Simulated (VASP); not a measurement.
The system is MgO, a slab with vacuum.

```xyz
4
Lattice="3.2945 0.0000 0.0000 -1.6473 2.8531 0.0000 0.0000 0.0000 17.5000" Properties=species:S:1:pos:R:3 pbc="T T T"
Mg    0.0000    1.9021    4.5000
Mg    2.7454    0.3170    8.2700
O     1.6473    0.9510    4.5000
O     1.0982    1.2681    8.2700
```

Base run:

| Property | Result |
| --- | --- |
| Program | VASP 6.6.1 |
| Functional | r2SCAN |
| Dispersion | D3(BJ) |
| Potentials or basis | VASP PAW PBE potentials, release 64 (Mg, O) |
| Cutoff | 580 eV |
| k mesh | 9 × 9 × 1 |
| Occupations | gaussian, width 0.05 eV |
| Spin | no spin polarisation |

Its results: band gap on the k mesh 3.40 eV (least direct gap 3.84 eV); largest force 0.088 eV/Å.

The run is repeated on the same cell with these changes: functional from r2SCAN to PBE; cutoff from 580 eV to 520 eV; further incar settings from ALGO = Normal; EDIFF = 1e-06; NBANDS = 16 to ALGO = Normal; EDIFF = 1e-06; NBANDS = 16; NELMDL = -8. What comes out?

Band gap on the k mesh 2.87 eV (least direct gap 3.32 eV); largest force 0.101 eV/Å.

Caveats: the PAW data sets were made with another functional, which shifts forces and pressure a little (at least some runs).

A k mesh can miss the band edges.

Wall times with 4 atoms in the input: PBE+D3(BJ) single point, 2.4 min; r2SCAN+D3(BJ) single point, 4.8 min. They ran on one MPI rank of Intel Xeon 8481C. Launch command: `mpirun -np 1 vasp_std > vasp.out`. This isn't a like-for-like benchmark. The hosts were shared with other jobs, which can slow a run.
